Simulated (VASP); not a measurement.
# RbPd (P2_1/m) in VASP: single point with PBE

Aim: the single point of RbPd with PBE.

Everything below comes from runs of VASP 6.6.1. Logs are shortened: lines on timing, memory, paths and dates and some standing lists are left out, and cuts for length are marked.

### 1 The cell of the first run

The typed cell holds 4 atoms: a = 5.280 Å, b = 4.773 Å, c = 6.254 Å, α = 90.00°, β = 115.02°, γ = 90.00°.

### 2 Single point, PBE

Input file INCAR:

```
PREC = Accurate
ENCUT = 500
EDIFF = 1E-6
ISMEAR = 0
SIGMA = 0.1
LREAL = False
LASPH = True
NELM = 120
ALGO = Normal
ISIF = 2
LWAVE = False
LCHARG = True
GGA = PE
LELF = True
LVHAR = True
NBANDS = 27
GGA_COMPAT = False
```

Input file KPOINTS:

```
regular mesh
0
Gamma
  10 10 8
```

Input file POSCAR:

```
RbPd
1.0
    5.2798412633      0.0000000000     -0.0485524869
    0.0000000000      4.7733145418      0.0000000000
   -2.5924657412      0.0000000000      5.6910420425
Rb Pd
2 2
Direct
    0.1454934813      0.2500000000      0.7912081254
    0.8545065187      0.7500000000      0.2087918746
    0.4577320917      0.2500000000      0.4162514801
    0.5422679083      0.7500000000      0.5837485199
```

Potentials or basis: VASP PAW PBE potentials, release 64 (Rb_sv, Pd).

Launch:

```
$ cat potpaw_PBE.64/Rb_sv/POTCAR potpaw_PBE.64/Pd/POTCAR > POTCAR
$ mpirun -np 1 vasp_std > vasp.out
```

OUTCAR:

```text
PREC = Accurate
   ENCUT = 500
   EDIFF = 1E-6
   ISMEAR = 0
   LREAL = False
   LASPH = True
   NELM = 120
   ISIF = 2
   GGA = PE

 ion  position               nearest neighbor table
   1  0.145  0.250  0.791-   3 3.39   3 3.39   3 3.54   4 3.75   4 3.75   4 3.75   4 3.75   2 4.07
                             2 4.07   2 4.27   2 4.27   2 4.27   2 4.27
   2  0.855  0.750  0.209-   4 3.39   4 3.39   4 3.54   3 3.75   3 3.75   3 3.75   3 3.75   1 4.07
                             1 4.07   1 4.27   1 4.27   1 4.27   1 4.27
   3  0.458  0.250  0.416-   4 2.57   4 2.57   1 3.39   1 3.39   1 3.54   2 3.75   2 3.75   2 3.75
                             2 3.75
   4  0.542  0.750  0.584-   3 2.57   3 2.57   2 3.39   2 3.39   2 3.54   1 3.75   1 3.75   1 3.75
                             1 3.75

  LATTYP: Found a simple monoclinic cell.
 ALAT       =     5.2800644986
 B/A-ratio  =     0.9040258018
 C/A-ratio  =     1.1836548671
 COS(beta)  =    -0.4216755265

  Lattice vectors:

 A1 = (   5.2798412633,   0.0000000000,  -0.0485524869)
 A2 = (   0.0000000000,  -4.7733145418,   0.0000000000)
 A3 = (  -2.6873755221,   0.0000000000,  -5.6424895556)

Analysis of symmetry for initial positions (statically):
=====================================================================
 Subroutine PRICEL returns:
 Original cell was already a primitive cell.

 Routine SETGRP: Setting up the symmetry group for a
 simple monoclinic supercell.

 Subroutine GETGRP returns: Found  4 space group operations
 (whereof  2 operations were pure point group operations)
 out of a pool of  4 trial point group operations.

The static configuration has the point symmetry S_2 .
 The point group associated with its full space group is C_2h.

Analysis of symmetry for dynamics (positions and initial velocities):
=====================================================================
 Subroutine PRICEL returns:
 Original cell was already a primitive cell.

 Routine SETGRP: Setting up the symmetry group for a
 simple monoclinic supercell.

 Subroutine GETGRP returns: Found  4 space group operations
 (whereof  2 operations were pure point group operations)
 out of a pool of  4 trial point group operations.

The dynamic configuration has the point symmetry S_2 .
 The point group associated with its full space group is C_2h.

 Subroutine INISYM returns: Found  4 space group operations
 (whereof  2 operations are pure point group operations),
 and found     1 'primitive' translations

----------------------------------------------------------------------------------------

                                     Primitive cell

  volume of cell :     142.8268

  direct lattice vectors                    reciprocal lattice vectors
     5.279841263  0.000000000 -0.048552487     0.190196369  0.000000000  0.086640999
     0.000000000  4.773314542  0.000000000     0.000000000  0.209498031  0.000000000
    -2.592465741  0.000000000  5.691042043     0.001622639  0.000000000  0.176453913

  length of vectors
     5.280064499  4.773314542  6.253705953     0.209000769  0.209498031  0.176461373

  position of ions in fractional coordinates (direct lattice)
     0.145493481  0.250000000  0.791208125
     0.854506519  0.750000000  0.208791875
     0.457732092  0.250000000  0.416251480
     0.542267908  0.750000000  0.583748520

  ion indices of the primitive-cell ions
   primitive index   ion index
                 1           1
                 2           2
                 3           3
                 4           4

----------------------------------------------------------------------------------------

 KPOINTS: regular mesh

Automatic generation of k-mesh.
 Grid dimensions read from file:
 generate k-points for:   10   10    8

 Generating k-lattice:

  Cartesian coordinates                     Fractional coordinates (reciprocal lattice)
     0.019019637  0.000000000  0.008664100     0.100000000  0.000000000 -0.000000000
     0.000000000  0.020949803  0.000000000     0.000000000  0.100000000  0.000000000
     0.000202830  0.000000000  0.022056739    -0.000000000  0.000000000  0.125000000

  Length of vectors
     0.020900077  0.020949803  0.022057672

  Shift w.r.t. Gamma in fractional coordinates (k-lattice)
     0.000000000  0.000000000  0.000000000

 Subroutine IBZKPT returns following result:
 ===========================================

 Found    252 irreducible k-points:

 Following reciprocal coordinates:
            Coordinates               Weight
  0.000000  0.000000  0.000000      1.000000
  0.100000  0.000000  0.000000      2.000000
  0.200000  0.000000  0.000000      2.000000
  0.300000  0.000000  0.000000      2.000000
  0.400000  0.000000  0.000000      2.000000
  0.500000  0.000000  0.000000      1.000000
[... 16 lines left out ...]
  0.400000  0.300000  0.000000      4.000000
  0.500000  0.300000  0.000000      2.000000
 [... further k-points ...]
   k-points           NKPTS =    252   k-points in BZ     NKDIM =    252   number of bands    NBANDS=     27
   number of dos      NEDOS =    301   number of ions     NIONS =      4
   total plane-waves  NPLWV =  69120
   dimension x,y,z NGX =    40 NGY =   36 NGZ =   48
   dimension x,y,z NGXF=    80 NGYF=   72 NGZF=   96
   ions per type =               2   2
   NGX,Y,Z   is equivalent  to a cutoff of  12.59, 12.54, 12.76 a.u.
   NGXF,Y,Z  is equivalent  to a cutoff of  25.19, 25.08, 25.52 a.u.
 SYSTEM =  unknown system
   PREC   = accura    normal or accurate (medium, high low for compatibility)
   ISTART =      0    job   : 0-new  1-cont  2-samecut
   ICHARG =      2    charge: 1-file 2-atom 10-const
   ISPIN  =      1    spin polarized calculation?
   LNONCOLLINEAR =      F non collinear calculations
   LSORBIT =      F    spin-orbit coupling
   LASPH  =      T    aspherical Exc in radial PAW
   ENCUT  =  500.0 eV  36.75 Ry    6.06 a.u.   9.63  8.70 11.40*2*pi/ulx,y,z
   NELM   =    120;   NELMIN=  2; NELMDL= -5     # of ELM steps
   EDIFF  = 0.1E-05   stopping-criterion for ELM
   LREAL  =      F    real-space projection
   EDIFFG = 0.1E-04   stopping-criterion for IOM
   NSW    =      0    number of steps for IOM
   IBRION =     -1    ionic relax: 0-MD 1-quasi-New 2-CG
   NFREE  =      0    steps in history (QN), initial steepest desc. (CG)
   ISIF   =      2    stress and relaxation
   ISYM   =      2    0-nonsym 1-usesym 2-fastsym
   POTIM  = 0.5000    time-step for ionic-motion
   TEBEG  =    0.0;   TEEND  =   0.0 temperature during run
   PSTRESS=    0.0 pullay stress
   NELECT =      38.0000    total number of electrons
   NUPDOWN=      -1.0000    fix difference up-down
   EMIN   =  10.00;   EMAX   =-10.00  energy-range for DOS
   EFERMI =   0.00;   METHOD = LEGACY
   ISMEAR =     0;   SIGMA  =   0.10  broadening in eV -4-tet -1-fermi 0-gaus
   EFERMI_NEDOS =   21; number of points for ismear=-14 and -15
   IALGO  =     38    algorithm
   IMIX   =      4    mixing-type and parameters
     AMIX     =   0.40;   BMIX     =  1.00
     AMIX_MAG =   1.60;   BMIX_MAG =  1.00
  volume/ion in A,a.u.               =      35.71       240.96
  Fermi-wavevector in a.u.,A,eV,Ry     =   1.052930  1.989749 15.084256  1.108662
  Thomas-Fermi vector in A             =   2.188032
   LORBIT       =      0    0 simple, 1 ext, 2 COOP (PROOUT), +10 PAW based schemes
   GGA     = PE    functional components
   LHFCALC =     F    Hartree Fock is set to
   AEXX    =    0.0000 exact exchange contribution
   IVDW    =     0    specifies the selected vdW correction
   LEPSILON=     F    determine dielectric tensor
   LRPA    =     F    only Hartree local field effects (RPA)
 non-spin polarized calculation
 Gauss-broadening in eV      SIGMA  =   0.10
  energy-cutoff  :      500.00
  volume of cell :      142.83
 maximum number of plane-waves:      3654
   NGX = 19   NGY = 17   NGZ = 23

 number of electron      37.9999997 magnetization

 Free energy of the ion-electron system (eV)
  ---------------------------------------------------
  ext. energy  EPLUGINS =         0.00000000
  ---------------------------------------------------
  free energy    TOTEN  =       -11.84325072 eV

  energy without entropy =      -11.83647651  energy(sigma->0) =      -11.83986362

 E-fermi :   1.9858     XC(G=0):  -8.0497

 val. band max:        1.9837118714   @ k =  -0.2000   0.5000   0.3750
 cond. band min:       1.9918041427   @ k =   0.2000   0.5000   0.1250
 fundamental gap:      0.0080922713
 Fermi energy:         1.9858452239

 k-point     1 :       0.0000    0.0000    0.0000
  band No.  band energies     occupation
      1     -25.4878      2.00000
      2     -25.4410      2.00000
      3      -9.7831      2.00000
      4      -9.6955      2.00000
      5      -9.6138      2.00000
      6      -9.5013      2.00000
[... 19 lines left out ...]
     26       6.8419      0.00000
     27       7.0046      0.00000

 k-point     2 :       0.1000    0.0000    0.0000
  band No.  band energies     occupation
      1     -25.4868      2.00000
      2     -25.4419      2.00000
      3      -9.7813      2.00000
      4      -9.6916      2.00000
      5      -9.6196      2.00000
      6      -9.5068      2.00000
[... 19 lines left out ...]
     26       6.9087      0.00000
     27       6.9994      0.00000

 k-point     3 :       0.2000    0.0000    0.0000
  band No.  band energies     occupation
      1     -25.4840      2.00000
      2     -25.4442      2.00000
      3      -9.7773      2.00000
      4      -9.6806      2.00000
      5      -9.6364      2.00000
      6      -9.5188      2.00000
[... 19 lines left out ...]
     26       7.0408      0.00000
     27       7.2707      0.00000

 k-point     4 :       0.3000    0.0000    0.0000
  band No.  band energies     occupation
      1     -25.4800      2.00000
      2     -25.4477      2.00000
      3      -9.7734      2.00000
      4      -9.6644      2.00000
      5      -9.6612      2.00000
      6      -9.5268      2.00000
[... 19 lines left out ...]
     26       7.2180      0.00000
     27       7.6800      0.00000

 k-point     5 :       0.4000    0.0000    0.0000
  band No.  band energies     occupation
      1     -25.4760      2.00000
      2     -25.4512      2.00000
      3      -9.7706      2.00000
      4      -9.6850      2.00000
      5      -9.6477      2.00000
      6      -9.5350      2.00000
[... 19 lines left out ...]
     26       7.1668      0.00000
     27       7.6270      0.00000

 k-point     6 :       0.5000    0.0000    0.0000
  band No.  band energies     occupation
      1     -25.4742      2.00000
      2     -25.4529      2.00000
      3      -9.7694      2.00000
      4      -9.6951      2.00000
      5      -9.6398      2.00000
      6      -9.5429      2.00000
[... 444 lines left out ...]
      1     -25.4739      2.00000
      2     -25.4504      2.00000
      3      -9.7560      2.00000
      4      -9.6870      2.00000
      5      -9.6419      2.00000
      6      -9.5787      2.00000
[... 19 lines left out ...]
     26       6.5168      0.00000
     27       8.1780      0.00000

 k-point    22 :       0.3000    0.3000    0.0000
  band No.  band energies     occupation
      1     -25.4714      2.00000
      2     -25.4524      2.00000
      3      -9.7672      2.00000
      4      -9.7036      2.00000
      5      -9.6573      2.00000
      6      -9.5697      2.00000
[... 19 lines left out ...]
     26       6.4631      0.00000
     27       8.4359      0.00000

 k-point    23 :       0.4000    0.3000    0.0000
  band No.  band energies     occupation
      1     -25.4690      2.00000
      2     -25.4544      2.00000
      3      -9.7722      2.00000
      4      -9.7243      2.00000
      5      -9.6637      2.00000
      6      -9.5644      2.00000
[... 19 lines left out ...]
     26       6.3842      0.00000
     27       8.2811      0.00000

 k-point    24 :       0.5000    0.3000    0.0000
  band No.  band energies     occupation
      1     -25.4678      2.00000
      2     -25.4553      2.00000
      3      -9.7735      2.00000
      4      -9.7325      2.00000
      5      -9.6659      2.00000
      6      -9.5633      2.00000
[... 19 lines left out ...]
     26       6.3516      0.00000
     27       8.2216      0.00000

 [... further k-points ...]

------------------------ aborting loop because EDIFF is reached ----------------------------------------

  FORCE on cell =-STRESS in cart. coord.  units (eV):
  Direction    XX          YY          ZZ          XY          YZ          ZX
  --------------------------------------------------------------------------------------
  -------------------------------------------------------------------------------------
  Total        0.0573051     -0.0401606      0.0475154      0.0000000      0.0000000      0.0022264
  in kB        0.6428267     -0.4505067      0.5330099      0.0000000      0.0000000      0.0249752
  external PRESSURE =       0.2417766 kB  Pullay stress =       0.0000000 kB

 VOLUME and BASIS-vectors are now :
 -----------------------------------------------------------------------------
  energy-cutoff  :      500.00
  volume of cell :      142.83
      direct lattice vectors                 reciprocal lattice vectors
     5.279841263  0.000000000 -0.048552487     0.190196369  0.000000000  0.086640999
     0.000000000  4.773314542  0.000000000     0.000000000  0.209498031  0.000000000
    -2.592465741  0.000000000  5.691042043     0.001622639  0.000000000  0.176453913

 POSITION                                       TOTAL-FORCE (eV/Angst)
 -----------------------------------------------------------------------------------
     -1.28300      1.19333      4.49573         0.001340      0.000000      0.000619
      3.97037      3.57999      1.14675        -0.001340      0.000000     -0.000619
      1.33764      1.19333      2.34668         0.002007      0.000000      0.007557
      1.34974      3.57999      3.29581        -0.002007      0.000000     -0.007557
 -----------------------------------------------------------------------------------
    total drift:                               -0.000000      0.000000     -0.000000

  FREE ENERGIE OF THE ION-ELECTRON SYSTEM (eV)
  ---------------------------------------------------
  free  energy   TOTEN  =       -11.8432507194 eV

  energy  without entropy=      -11.8364765145  energy(sigma->0) =      -11.83986362
```

Wall time 6.3 min (1 thread of Intel Xeon 6975P-C (Granite Rapids), shared host); peak memory 0.85 GiB.

What came out:

```yaml
Free_energy: -11.8433 eV
Pressure: 0.0 GPa
Largest_force: 0.008 eV/Å
Band_gap_on_the_k_mesh: zero (bands 19 and 20 overlap by 0.45 eV)
```

Forces on the atoms (eV/Å):
```
Rb   0.001  0.000  0.001
Rb  -0.001  0.000 -0.001
Pd   0.002  0.000  0.008
Pd  -0.002  0.000 -0.008
```

Stress tensor (GPa, compression positive):
```
 0.06  0.00  0.00
 0.00 -0.05  0.00
 0.00  0.00  0.05
```
